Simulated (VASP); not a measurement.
# MoS2 in VASP: single point with LDA

Aim: the single point of MoS2 with LDA.

All numbers are computed with VASP 6.6.1; they aren't measurements. Logs are shortened: lines on timing, memory, paths and dates and some standing lists are left out, and cuts for length are marked.

**1. The cell of the first run**

The cell holds a slab with vacuum, 3 atoms: a = 3.170 Å, b = 3.170 Å, c = 25.700 Å, α = 90.00°, β = 90.00°, γ = 120.00°.

**2. Single point, LDA**

Input file INCAR:

```
SYSTEM = MoS2
PREC = Accurate ; ENCUT = 400
EDIFF = 1E-6 ; ISMEAR = 0
SIGMA = 0.04 ; LREAL = .False.
LASPH = .True. ; NELM = 120
ALGO = Normal ; ISIF = 2
LWAVE = .False. ; LCHARG = .True.
LDIPOL = .True. ; IDIPOL = 3
DIPOL = 0.5 0.5 0.360 ; LELF = .True.
LVHAR = .True. ; LVACPOTAV = .True.
NBANDS = 20 ; GGA_COMPAT = .False.
NELMDL = -8
```

Input file KPOINTS:

```
regular mesh
0
Gamma
  12 12 1
  0 0 0
```

Input file POSCAR:

```
MoS2
1.0
    3.1697000856      0.0000000000      0.0000000000
   -1.5848500428      2.7450407965      0.0000000000
    0.0000000000      0.0000000000     25.7000000000
S Mo
2 1
Direct
    0.6666666667      0.3333333333      0.3005524575
    0.6666666667      0.3333333333      0.4200264532
    0.3333333333      0.6666666667      0.3603123930
```

Potentials or basis: VASP PAW LDA potentials, release 64 (S, Mo_sv).

Launch:

```sh
cat potpaw_LDA.64/S/POTCAR potpaw_LDA.64/Mo_sv/POTCAR > POTCAR
mpirun -np 1 vasp_std > vasp.out
```

OUTCAR:

```text
SYSTEM = MoS2
   PREC = Accurate
   ENCUT = 400
   EDIFF = 1E-6
   ISMEAR = 0
   LREAL = .False.
   LASPH = .True.
   NELM = 120
   ISIF = 2
   NELMDL = -8

 ion  position               nearest neighbor table
   1  0.667  0.333  0.301-   3 2.39   3 2.39   3 2.39
   2  0.667  0.333  0.420-   3 2.39   3 2.39   3 2.39
   3  0.333  0.667  0.360-   2 2.39   2 2.39   2 2.39   1 2.39   1 2.39   1 2.39

  LATTYP: Found a hexagonal cell.
 ALAT       =     3.1697000856
 C/A-ratio  =     8.1080226223

  Lattice vectors:

 A1 = (   3.1697000856,   0.0000000000,   0.0000000000)
 A2 = (  -1.5848500428,   2.7450407965,   0.0000000000)
 A3 = (   0.0000000000,   0.0000000000,  25.7000000000)

Analysis of symmetry for initial positions (statically):
=====================================================================
 Subroutine PRICEL returns:
 Original cell was already a primitive cell.

 Routine SETGRP: Setting up the symmetry group for a
 hexagonal supercell.

 Subroutine GETGRP returns: Found  6 space group operations
 (whereof  6 operations were pure point group operations)
 out of a pool of 24 trial point group operations.

The static configuration has the point symmetry C_3v.

Analysis of symmetry for dynamics (positions and initial velocities):
=====================================================================
 Subroutine PRICEL returns:
 Original cell was already a primitive cell.

 Routine SETGRP: Setting up the symmetry group for a
 hexagonal supercell.

 Subroutine GETGRP returns: Found  6 space group operations
 (whereof  6 operations were pure point group operations)
 out of a pool of 24 trial point group operations.

The dynamic configuration has the point symmetry C_3v.

 Subroutine INISYM returns: Found  6 space group operations
 (whereof  6 operations are pure point group operations),
 and found     1 'primitive' translations

----------------------------------------------------------------------------------------

                                     Primitive cell

  volume of cell :     223.6146

  direct lattice vectors                    reciprocal lattice vectors
     3.169700086  0.000000000  0.000000000     0.315487262  0.182146655  0.000000000
    -1.584850043  2.745040797  0.000000000     0.000000000  0.364293311  0.000000000
     0.000000000  0.000000000 25.700000000     0.000000000  0.000000000  0.038910506
[... 81 lines left out ...]
   LREAL  =      F    real-space projection
   EDIFFG = 0.1E-04   stopping-criterion for IOM
   NSW    =      0    number of steps for IOM
   IBRION =     -1    ionic relax: 0-MD 1-quasi-New 2-CG
   NFREE  =      0    steps in history (QN), initial steepest desc. (CG)
   ISIF   =      2    stress and relaxation
   ISYM   =      2    0-nonsym 1-usesym 2-fastsym
   POTIM  = 0.5000    time-step for ionic-motion
   TEBEG  =    0.0;   TEEND  =   0.0 temperature during run
   PSTRESS=    0.0 pullay stress
   NELECT =      26.0000    total number of electrons
   NUPDOWN=      -1.0000    fix difference up-down
   EMIN   =  10.00;   EMAX   =-10.00  energy-range for DOS
   EFERMI =   0.00;   METHOD = LEGACY
   ISMEAR =     0;   SIGMA  =   0.04  broadening in eV -4-tet -1-fermi 0-gaus
   EFERMI_NEDOS =   21; number of points for ismear=-14 and -15
   IALGO  =     38    algorithm
   IMIX   =      4    mixing-type and parameters
     AMIX     =   0.40;   BMIX     =  1.00
     AMIX_MAG =   1.60;   BMIX_MAG =  1.00
  volume/ion in A,a.u.               =      74.54       503.01
  Fermi-wavevector in a.u.,A,eV,Ry     =   0.799035  1.509958  8.686738  0.638457
  Thomas-Fermi vector in A             =   1.906061
   LORBIT       =      0    0 simple, 1 ext, 2 COOP (PROOUT), +10 PAW based schemes
   GGA     = CA    functional components
   LHFCALC =     F    Hartree Fock is set to
   AEXX    =    0.0000 exact exchange contribution
   IVDW    =     0    specifies the selected vdW correction
   LEPSILON=     F    determine dielectric tensor
   LRPA    =     F    only Hartree local field effects (RPA)
 non-spin polarized calculation
 Gauss-broadening in eV      SIGMA  =   0.04
  energy-cutoff  :      400.00
  volume of cell :      223.61
 maximum number of plane-waves:      4101
 NGX is ok and might be reduce to    24
   NGX = 11   NGY = 11   NGZ = 83

 dipolmoment           0.000000      0.000000     -0.000058 electrons x Angstroem

 number of electron      26.0000003 magnetization

 dipolmoment           0.000000      0.000000      0.000052 electrons x Angstroem

 Free energy of the ion-electron system (eV)
  ---------------------------------------------------
  ext. energy  EPLUGINS =         0.00000000
  ---------------------------------------------------
  free energy    TOTEN  =       -24.34341157 eV

  energy without entropy =      -24.34341157  energy(sigma->0) =      -24.34341157

 E-fermi :  -2.8336     XC(G=0):  -3.0506

 val. band max:       -3.0413205009   @ k =   0.0000   0.0000   0.0000
 cond. band min:      -1.4759149565   @ k =   0.3333   0.3333   0.0000
 fundamental gap:      1.5654055444
 Fermi energy:        -2.8336424189

 k-point     1 :       0.0000    0.0000    0.0000
  band No.  band energies     occupation
      1     -63.5707      2.00000
      2     -37.9339      2.00000
      3     -37.7035      2.00000
      4     -37.7035      2.00000
      5     -17.2309      2.00000
      6     -15.8051      2.00000
[... 426 lines left out ...]
     19       4.5298      0.00000
     20       6.4365      0.00000

------------------------ aborting loop because EDIFF is reached ----------------------------------------

  FORCE on cell =-STRESS in cart. coord.  units (eV):
  Direction    XX          YY          ZZ          XY          YZ          ZX
  --------------------------------------------------------------------------------------
  -------------------------------------------------------------------------------------
  Total       -1.4820154     -1.4820154     -0.0215548      0.0000000      0.0000000     -0.0000000
  in kB      -10.6185007    -10.6185007     -0.1544379      0.0000000      0.0000000     -0.0000000
  external PRESSURE =      -7.1304797 kB  Pullay stress =       0.0000000 kB

 VOLUME and BASIS-vectors are now :
 -----------------------------------------------------------------------------
  energy-cutoff  :      400.00
  volume of cell :      223.61
      direct lattice vectors                 reciprocal lattice vectors
     3.169700086  0.000000000  0.000000000     0.315487262  0.182146655  0.000000000
    -1.584850043  2.745040797  0.000000000     0.000000000  0.364293311  0.000000000
     0.000000000  0.000000000 25.700000000     0.000000000  0.000000000  0.038910506

 POSITION                                       TOTAL-FORCE (eV/Angst)
 -----------------------------------------------------------------------------------
      1.58485      0.91501      7.72420        -0.000000     -0.000000     -0.014629
      1.58485      0.91501     10.79468        -0.000000     -0.000000      0.033221
     -0.00000      1.83003      9.26003         0.000000      0.000000     -0.018592
 -----------------------------------------------------------------------------------
    total drift:                                0.000000      0.000000     -0.000292

  FREE ENERGIE OF THE ION-ELECTRON SYSTEM (eV)
  ---------------------------------------------------
  free  energy   TOTEN  =       -24.3434115664 eV

  energy  without entropy=      -24.3434115664  energy(sigma->0) =      -24.34341157

 vacuum level on the upper side and lower side of the slab         3.084         3.083
```

OSZICAR:

```text
N       E                     dE             d eps       ncg     rms          rms(c)
DAV:   1     0.127378364506E+03    0.12738E+03   -0.12080E+04  1064   0.818E+02
DAV:   2    -0.160817874812E+02   -0.14346E+03   -0.14032E+03  1076   0.203E+02
DAV:   3    -0.256746878693E+02   -0.95929E+01   -0.95257E+01   956   0.480E+01
DAV:   4    -0.258468534581E+02   -0.17217E+00   -0.17193E+00   984   0.718E+00
[... 17 lines left out ...]
DAV:  22    -0.243433929599E+02   -0.14294E-04   -0.56874E-07   788   0.237E-03    0.685E-04
DAV:  23    -0.243434040543E+02   -0.11094E-04   -0.27824E-07   664   0.138E-03    0.455E-04
DAV:  24    -0.243434089369E+02   -0.48825E-05   -0.13191E-07   668   0.915E-04    0.185E-04
DAV:  25    -0.243434107567E+02   -0.18199E-05   -0.36167E-08   588   0.519E-04    0.114E-04
DAV:  26    -0.243434115664E+02   -0.80970E-06   -0.21237E-08   556   0.339E-04
   1 F= -.24343412E+02 E0= -.24343412E+02  d E =-.307696E-15
```

stdout:

```text
POSCAR found type information on POSCAR S Mo
 POSCAR found :  2 types and       3 ions
 scaLAPACK will be used
 LDA part: xc-table for (Slater(with rela. corr.)+CA(PZ))
 , standard interpolation
 POSCAR, INCAR and KPOINTS ok, starting setup
 FFT: planning ... GRIDC
 FFT: planning ... GRID_SOFT
 FFT: planning ... GRID
 WAVECAR not read
 entering main loop
 -----------------------------------------------------------------------------
|                                                                             |
|           W    W    AA    RRRRR   N    N  II  N    N   GGGG   !!!           |
|           W    W   A  A   R    R  NN   N  II  NN   N  G    G  !!!           |
|           W    W  A    A  R    R  N N  N  II  N N  N  G       !!!           |
|           W WW W  AAAAAA  RRRRR   N  N N  II  N  N N  G  GGG   !            |
|           WW  WW  A    A  R   R   N   NN  II  N   NN  G    G                |
|           W    W  A    A  R    R  N    N  II  N    N   GGGG   !!!           |
|                                                                             |
|     Did not find any points to average over, which means that no vacuum     |
|     field-free region was found. Please increase the size of  your cell     |
|     in the dimension of the dipole correction to obtain accurate            |
|     workfunction values.                                                    |
|                                                                             |
 -----------------------------------------------------------------------------
```

It took 98 s on 1 thread of Intel Xeon 8481C, shared host; peak memory 0.25 GiB.

Results:

| Item | Value |
| --- | --- |
| Free energy | -24.3434 eV |
| Largest force | 0.033 eV/Å |
| Band gap on the k mesh | 1.57 eV (least direct gap 1.68 eV) |

Forces on the atoms (eV/Å):
```
S    0.000  0.000 -0.015
S    0.000  0.000  0.033
Mo   0.000  0.000 -0.019
```

Levels at points of the mesh, in eV from the valence-band top:
| k point | band 9 | band 10 | band 11 | band 12 | band 13 | band 14 | band 15 | band 16 | band 17 | band 18 |
| --- | --- | --- | --- | --- | --- | --- | --- | --- | --- | --- |
| (0.00, 0.00, 0.00) | -2.82 | -1.78 | -1.66 | -1.66 | 0.00 | 2.75 | 2.75 | 3.09 | 3.09 | 5.54 |
| (0.50, 0.00, 0.00) | -4.20 | -3.34 | -1.86 | -1.06 | -0.68 | 2.20 | 2.74 | 3.87 | 4.42 | 6.06 |
